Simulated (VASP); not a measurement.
Write the native input for VASP 6.6.1 that does the following.

```
Task                   : single point
Functional             : PBE
Potentials or basis    : VASP PAW PBE potentials, release 64 (Ti_sv, O)
Cutoff                 : 520 eV
k mesh                 : 10 × 10 × 10
Occupations            : gaussian, width 0.01 eV
Spin                   : no spin polarisation
Dipole correction      : no
Further INCAR settings : ALGO = Normal; EDIFF = 1e-06; NBANDS = 33
```

The structure of TiO2 lies in POSCAR:

```
TiO2
1.0
   -1.8888992478      1.8888992478      4.7917228026
    1.8888992478     -1.8888992478      4.7917228026
    1.8888992478      1.8888992478     -4.7917228026
Ti O
2 4
Direct
    0.0000000000      0.0000000000      0.0000000000
    0.7500000000      0.2500000000      0.5000000000
    0.2072852571      0.2072852571      0.0000000000
    0.9572852571      0.4572852571      0.5000000000
    0.5427147429      0.0427147429      0.5000000000
    0.7927147429      0.7927147429      0.0000000000
```

The input as run:

INCAR

```
SYSTEM = TiO2
  PREC = Accurate
  ENCUT = 520
  EDIFF = 1E-6
  ISMEAR = 0
  SIGMA = 0.01
  LREAL = .FALSE.
  LASPH = .TRUE.
  NELM = 80
  ALGO = Normal
  ISIF = 2
  LWAVE = .FALSE.
  LCHARG = .TRUE.
  GGA = PE
  LELF = .TRUE.
  LVHAR = .TRUE.
  NBANDS = 33
```

KPOINTS

```
regular mesh
0
G
  10 10 10
  0 0 0
```

Potentials or basis: VASP PAW PBE potentials, release 64 (Ti_sv, O).

Command:

```sh
$ cat potpaw_PBE.64/Ti_sv/POTCAR potpaw_PBE.64/O/POTCAR > POTCAR
$ mpirun -np 1 vasp_std > vasp.out
```

It gave:

The pressure is 5.4 GPa and the largest force is 0.107 eV/Å. The band gap on the k mesh is 2.14 eV (least direct gap 2.45 eV).

Caveat: the cell stands under pressure.

Run time: 8.2 min on 1 thread of Intel Xeon 8259CL (shared host), peak memory 0.37 GiB.
